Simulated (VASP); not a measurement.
Wanted: the native input for a VASP 6.6.1 run.

* Task: single point
* Functional: PBE
* Potentials or basis: VASP PAW PBE potentials, release 64 (Tm, O)
* Cutoff: 520 eV
* k mesh: 6 × 6 × 4
* Occupations: gaussian, width 0.1 eV
* Spin: no spin polarisation
* Dipole correction: no
* Further INCAR settings: ALGO = Normal; EDIFF = 1e-06; NBANDS = 22

The structure of TmO lies in POSCAR:

```
TmO
1.0
    2.7931136100      0.0000000000      0.0000000000
   -1.3965568000      2.4189073400      0.0000000000
    0.0000000000      0.0000000000      4.4209217000
Tm O
1 1
Direct
    0.0000000000      0.0000000000      0.0000000000
    0.3333333300      0.6666666700      0.5000000000
```

These files were run (other wordings do the same):

INCAR

```
SYSTEM = TmO
PREC = Accurate
ENCUT = 520
EDIFF = 1E-6
ISMEAR = 0
SIGMA = 0.1
LREAL = .FALSE.
LASPH = .TRUE.
NELM = 100
ALGO = Normal
ISIF = 2
LWAVE = .FALSE.
LCHARG = .FALSE.
GGA = PE
NBANDS = 22
```

KPOINTS

```
Automatic mesh
0
G
  6 6 4
  0 0 0
```

Potentials or basis: VASP PAW PBE potentials, release 64 (Tm, O).

Run with:

```sh
$ cat potpaw_PBE.64/Tm/POTCAR potpaw_PBE.64/O/POTCAR > POTCAR
$ mpirun -np 1 vasp_std > vasp.out
```

Results of the run:

- Pressure: -5.3 GPa

Caveat: the k points lie up to 0.43 Å⁻¹ apart; an odd number of electrons without spin polarisation forces a metal; a magnetic or distorted state may lie lower; the run has no spin polarisation.

It took 76 s on 1 thread of Intel Xeon 8259CL, with other jobs on the host, peak memory 0.17 GiB.
